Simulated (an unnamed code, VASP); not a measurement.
**LuSi2 in VASP and in the unnamed code**

```xyz
3
Lattice="3.7993 0.0000 0.0000 -1.8997 3.2903 0.0000 0.0000 0.0000 4.1033" Properties=species:S:1:pos:R:3 pbc="T T T"
Lu    0.0000    0.0000    0.0000
Si    0.0000    2.1936    2.0516
Si    1.8997    1.0968    2.0516
```

Change from the starting cell: volume scaled by 1.04, crystal datasets.

Alike in both runs: task electric field gradients; functional PBEsol; k mesh 13 × 13 × 10; occupations fermi-dirac, width 0.05 eV; no spin polarisation.

```csv
,VASP,unnamed code
version,VASP 6.6.1,unnamed code
potentials or method,"VASP PAW PBE potentials, release 64 (Lu, Si), cutoff 520 eV","all-electron PAW with datasets made for the crystal, scalar-relativistic"
```

```tsv
	VASP	unnamed code	unnamed code less VASP
pressure (GPa)	7.8	7.5	-0.35
traceless stress, the component that is largest in VASP (GPa)	-15.21	-15.19	+0.026
size of Vzz on the site where it differs most (V/Å²)	4.3	0.3	-4.03
```

VASP's potentials were made for PBE, not for PBEsol. The unnamed code ran all-electron here, and VASP with PAW potentials.

Neither program's run includes spin-orbit coupling.

How long it took:

- unnamed code: 18 s of wall time on 1 thread of an Intel Xeon 6975P-C (Granite Rapids), started by `dft run input.yaml --threads 1 --pin off --max-ram 4096MiB --backend cpu --events-out ev --progress --plain --runs-dir out`.

Each time is that of a single run on a host shared with other jobs, which can slow it. A time includes anything else that the run computed. The unnamed code was a development build. These times show the scale of the cost.
